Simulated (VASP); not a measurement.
# Al3Bi2O (P4mm) in VASP: further runs, part 2 of 2

VASP 6.6.1. The steps go on from the part before.

**3. Relaxation of cell and atoms, PBE**

This run uses another cell than the first one, of 23.48 Å³/atom.

Input file INCAR:

```
  PREC = Accurate
  ENCUT = 600
  EDIFF = 1E-6
  ISMEAR = 0
  SIGMA = 0.2
  LREAL = False
  LASPH = True
  NELM = 100
  ALGO = Normal
  ISIF = 3
  LWAVE = False
  LCHARG = False
  GGA = PE
  IBRION = 2
  NSW = 36
  EDIFFG = -0.08
```

Input file KPOINTS:

```
regular mesh
0
Gamma
  4 4 2
```

Input file POSCAR:

```
Al3Bi2O
1.0
    4.3449852700      0.0000000000      0.0000000000
    0.0000000000      4.3449852700      0.0000000000
    0.0000000000      0.0000000000      7.4628126000
Al Bi O
3 2 1
Direct
    0.5000000000      0.0000000000      0.2190589000
    0.0000000000      0.5000000000      0.2190589000
    0.5000000000      0.5000000000      0.6763123000
    0.0000000000      0.0000000000      0.0759597900
    0.5000000000      0.5000000000      0.9548233400
    0.5000000000      0.5000000000      0.4282964900
```

Potentials or basis: VASP PAW PBE potentials, release 64 (Al, Bi_d, O).

Command:

```console
cat potpaw_PBE.64/Al/POTCAR potpaw_PBE.64/Bi_d/POTCAR potpaw_PBE.64/O/POTCAR > POTCAR
mpirun -np 1 vasp_std > vasp.out
```

OUTCAR:

```text
PREC = Accurate
   ENCUT = 600
   EDIFF = 1E-6
   ISMEAR = 0
   LREAL = False
   LASPH = True
   NELM = 100
   ISIF = 3
   GGA = PE
   IBRION = 2
   NSW = 36
   EDIFFG = -0.08

 ion  position               nearest neighbor table
   1  0.500  0.000  0.219-   4 2.42   4 2.42   5 2.93   5 2.93   2 3.07   2 3.07   2 3.07   2 3.07

   2  0.000  0.500  0.219-   4 2.42   4 2.42   5 2.93   5 2.93   1 3.07   1 3.07   1 3.07   1 3.07

   3  0.500  0.500  0.676-   6 1.85   5 2.08
   4  0.000  0.000  0.076-   1 2.42   2 2.42   2 2.42   1 2.42   5 3.20   5 3.20   5 3.20   5 3.20

   5  0.500  0.500  0.955-   3 2.08   2 2.93   1 2.93   1 2.93   2 2.93   4 3.20   4 3.20   4 3.20
                             4 3.20
   6  0.500  0.500  0.428-   3 1.85

  LATTYP: Found a simple tetragonal cell.
 ALAT       =     4.3449852700
 C/A-ratio  =     1.7175691369

  Lattice vectors:

 A1 = (   4.3449852700,   0.0000000000,   0.0000000000)
 A2 = (   0.0000000000,   4.3449852700,   0.0000000000)
 A3 = (   0.0000000000,   0.0000000000,   7.4628126000)

Analysis of symmetry for initial positions (statically):
=====================================================================
 Subroutine PRICEL returns:
 Original cell was already a primitive cell.

 Routine SETGRP: Setting up the symmetry group for a
 simple tetragonal supercell.
[... 173 lines left out ...]
  in kB      246.9308968    246.9308968    289.1002708      0.0000000      0.0000000      0.0000000
  external PRESSURE =     260.9873548 kB  Pullay stress =       0.0000000 kB
[... 101 lines left out ...]
  FREE ENERGIE OF THE ION-ELECTRON SYSTEM (eV)
  ---------------------------------------------------
  free  energy   TOTEN  =       -22.6697085463 eV

  energy  without entropy=      -22.5707463936  energy(sigma->0) =      -22.62022747

 E-fermi :   4.6523     XC(G=0):  -8.7793

 val. band max:        4.6402926694   @ k =   0.2500   0.0000   0.5000
 cond. band min:       4.7143668011   @ k =   0.5000   0.5000   0.0000
 fundamental gap:      0.0740741317
 Fermi energy:         4.6523126826

 k-point     1 :       0.0000    0.0000    0.0000
  band No.  band energies     occupation
      1     -18.2158      2.00000
      2     -18.1485      2.00000
      3     -18.1347      2.00000
      4     -18.0983      2.00000
      5     -18.0983      2.00000
      6     -18.0406      2.00000
[... 349 lines left out ...]
     26       6.9677      0.00000
     27       7.1635      0.00000

[... ionic steps 4 to 30 ...]

--------------------------------------- Ionic step       31  -------------------------------------------

 number of electron      45.0000005 magnetization

------------------------ aborting loop because EDIFF is reached ----------------------------------------
[... 75 lines left out ...]
--------------------------------------- Ionic step       33  -------------------------------------------

 number of electron      45.0000013 magnetization

 Free energy of the ion-electron system (eV)
  ---------------------------------------------------
  ext. energy  EPLUGINS =         0.00000000
  ---------------------------------------------------
  free energy    TOTEN  =       -24.54309611 eV

  energy without entropy =      -24.47437914  energy(sigma->0) =      -24.50873762

 E-fermi :   5.1523     XC(G=0):  -9.0784

 val. band max:        5.0712193948   @ k =   0.2500   0.0000   0.0000
 cond. band min:       5.1809432905   @ k =   0.5000   0.5000   0.5000
 fundamental gap:      0.1097238958
 Fermi energy:         5.1523178014

 k-point     1 :       0.0000    0.0000    0.0000
  band No.  band energies     occupation
      1     -17.6579      2.00000
      2     -17.6554      2.00000
      3     -17.6521      2.00000
      4     -17.6258      2.00000
      5     -17.6258      2.00000
      6     -17.3153      2.00000
[... 382 lines left out ...]
  FREE ENERGIE OF THE ION-ELECTRON SYSTEM (eV)
  ---------------------------------------------------
  free  energy   TOTEN  =       -24.5430961061 eV

  energy  without entropy=      -24.4743791382  energy(sigma->0) =      -24.50873762

 reached required accuracy - stopping structural energy minimisation
```

OSZICAR:

```text
N       E                     dE             d eps       ncg     rms          rms(c)
DAV:   1     0.450945559993E+03    0.45095E+03   -0.22130E+04   648   0.187E+03
DAV:   2     0.407984722206E+02   -0.41015E+03   -0.40023E+03   676   0.457E+02
DAV:   3    -0.168557255150E+02   -0.57654E+02   -0.56278E+02   812   0.175E+02
[... 392 lines left out ...]
DAV:   4    -0.245431370390E+02    0.74982E-03   -0.28683E-03   814   0.410E-01    0.577E-02
DAV:   5    -0.245430921699E+02    0.44869E-04   -0.41625E-04   837   0.167E-01    0.248E-02
DAV:   6    -0.245430967842E+02   -0.46143E-05   -0.85596E-05   716   0.585E-02    0.147E-02
DAV:   7    -0.245430958736E+02    0.91058E-06   -0.23110E-05   811   0.339E-02    0.618E-03
DAV:   8    -0.245430961061E+02   -0.23250E-06   -0.36608E-06   563   0.141E-02
  33 F= -.24543096E+02 E0= -.24508738E+02  d E =-.145108E-01
```

CONTCAR:

```text
Al3Bi2O
   1.00000000000000
     4.2750806179509224   -0.0000000000000000    0.0000000000000000
     0.0000000000000000    4.2750806179509224    0.0000000000000000
     0.0000000000000000   -0.0000000000000000    8.2378044974257847
  Al              Bi              O
     3     2     1
Direct
     0.5000000000000000    0.0000000000000000    0.3390412523594731
     0.0000000000000000    0.5000000000000000    0.3390412523594731
     0.5000000000000000    0.5000000000000000    0.5688141379538370
     0.0000000000000000    0.0000000000000000    0.0903914819867818
     0.5000000000000000    0.5000000000000000    0.8950799229371219
     0.5000000000000000    0.5000000000000000    0.3411416724033098

  0.00000000E+00  0.00000000E+00  0.00000000E+00
  0.00000000E+00  0.00000000E+00  0.00000000E+00
  0.00000000E+00  0.00000000E+00  0.00000000E+00
  0.00000000E+00  0.00000000E+00  0.00000000E+00
  0.00000000E+00  0.00000000E+00  0.00000000E+00
  0.00000000E+00  0.00000000E+00  0.00000000E+00
```

Run time: 13 min. Hardware: 1 thread of Intel Xeon 6975P-C (Granite Rapids), shared host; peak memory 0.3 GiB.

Results:

```yaml
Free_energy: -24.5431 eV
Relaxed_volume: 25.09 Å³/atom
Relaxed_cell: a = 4.275 Å, b = 4.275 Å, c = 8.238 Å, α = 90.00°, β = 90.00°, γ = 90.00°
Space_group_after_relaxing_to_0.1_Å: P4mm (No. 99)
Energy_gained_by_relaxing: 1239.1 meV/atom
Ionic_steps: 33
Pressure_after_relaxing: 0.1 GPa
Largest_force_after_relaxing: 0.019 eV/Å
Band_gap_on_the_k_mesh: zero (an odd number of electrons rules out a gap without spin polarisation)
```

Forces on the atoms (eV/Å):
```
Al   0.000  0.000 -0.015
Al   0.000  0.000 -0.015
Al   0.000  0.000  0.004
Bi   0.000  0.000 -0.001
Bi   0.000  0.000  0.009
O    0.000  0.000  0.019
```

Stress tensor (GPa, compression positive):
```
-0.10  0.00  0.00
 0.00 -0.10  0.00
 0.00  0.00  0.40
```

The path:
```tsv
step	energy change (eV)	largest force (eV/Å)	pressure (GPa)	volume (Å³)
1	0.0000	11.8928	26.10	140.89
2	-4.6436	7.7396	-0.58	234.11
3	-5.5609	2.1971	2.05	190.12
4	-5.5675	2.5965	1.48	194.61
5	-5.5679	2.1833	-2.88	206.11
6	-5.7210	0.8494	-0.92	199.75
7	-5.8965	0.7396	-1.29	198.29
8	-6.2284	0.8365	-1.66	193.48
9	-6.2373	1.1483	-1.47	191.58
10	-6.3613	1.0490	-1.36	185.50
11	-6.5573	2.8015	-0.42	168.04
12	-6.7250	1.9669	-0.15	163.97
13	-6.9558	1.1116	1.60	152.10
14	-6.9571	1.2099	1.87	150.99
15	-7.0159	0.6104	0.90	151.82
16	-7.0349	0.6547	0.06	152.69
17	-7.0537	0.6418	0.01	152.99
18	-7.0998	0.5943	-0.20	153.89
19	-7.1426	0.5746	-0.58	155.70
20	-7.1715	0.3613	-0.50	154.83
21	-7.2016	0.4307	-0.27	153.06
22	-7.2030	0.5142	-0.22	152.61
23	-7.2271	0.2996	0.29	151.16
24	-7.2503	0.6101	1.56	147.63
25	-7.2618	0.5878	1.49	147.64
26	-7.2955	0.5598	1.33	147.64
27	-7.3528	0.6541	1.19	147.51
28	-7.3817	0.4997	1.34	146.74
29	-7.3906	0.5789	1.22	147.08
30	-7.4120	0.4424	0.42	148.99
31	-7.4198	0.2998	-0.39	151.08
32	-7.4275	0.2246	-0.28	150.93
33	-7.4343	0.0193	0.07	150.56
```

Final structure:
```
Al Bi O
1.0
     4.27508    0.00000    0.00000
     0.00000    4.27508    0.00000
     0.00000    0.00000    8.23780
Al Bi O
3 2 1
Direct
  0.50000 0.00000 0.33904
  0.00000 0.50000 0.33904
  0.50000 0.50000 0.56881
  0.00000 0.00000 0.09039
  0.50000 0.50000 0.89508
  0.50000 0.50000 0.34114
```

Caveat: the k points lie up to 0.38 Å⁻¹ apart in the final cell, too coarse for converged energies and pressures of a metal; spin-orbit coupling is left out, which moves the levels of the heavy elements.

The gap in the log of VASP goes by the Fermi energy; the results here count the filled bands.